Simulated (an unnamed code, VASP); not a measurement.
# One calculation of ZnRe, two programs

```
Zn Re
1.0
     2.74311    0.00000    0.00000
    -1.37156    2.37560    0.00000
     0.00000    0.00000    4.47736
Zn Re
1 1
Direct
  0.00000 0.00000 0.00000
  0.33333 0.66667 0.50000
```

Alike in both runs: functional PBE; k mesh 24 × 24 × 12; occupations gaussian, width 0.1 eV; no spin polarisation.

The unnamed code relaxed the structure, and its values are those at the end. VASP's run is a single point on that final structure, the one shown.

```csv
,VASP,unnamed code
version,VASP 6.6.1,unnamed code
potentials or method,"VASP PAW PBE potentials, release 64 (Zn, Re_sv_GW)","scalar-relativistic, plane waves, PAW"
plane-wave cutoff (eV),560,420
valence electrons in the cell,27,27
```

|  | VASP | unnamed code | unnamed code less VASP |
| --- | --- | --- | --- |
| gap on the k mesh at the Fermi level (eV) | none | none | - |
| pressure (GPa) | -0.3 | 0.0 | +0.34 |

A gap of «none» marks a metal or a gap that the smearing closes. The functional is the same, so the differences come from potentials, cutoffs and numerics.

Neither program's run includes spin-orbit coupling.

How long it took:

|  | unnamed code | VASP |
| --- | --- | --- |
| wall time | 153 s | not given |
| run on | 1 thread | 1 core |
| processor | Intel Xeon at 2.7 GHz | Intel Xeon Platinum 8488C (Sapphire Rapids) |
| launch command | `dft run input.yaml --threads 1 --pin off --max-ram 2560MiB --backend cpu --events-out ev --progress --plain --runs-dir out` | `mpirun -np 1 vasp_std > vasp.out` |

Each time is that of a single run on a shared host, so it is rough. The unnamed code's time covers its whole relaxation, of 5 steps. The unnamed code was a development build.
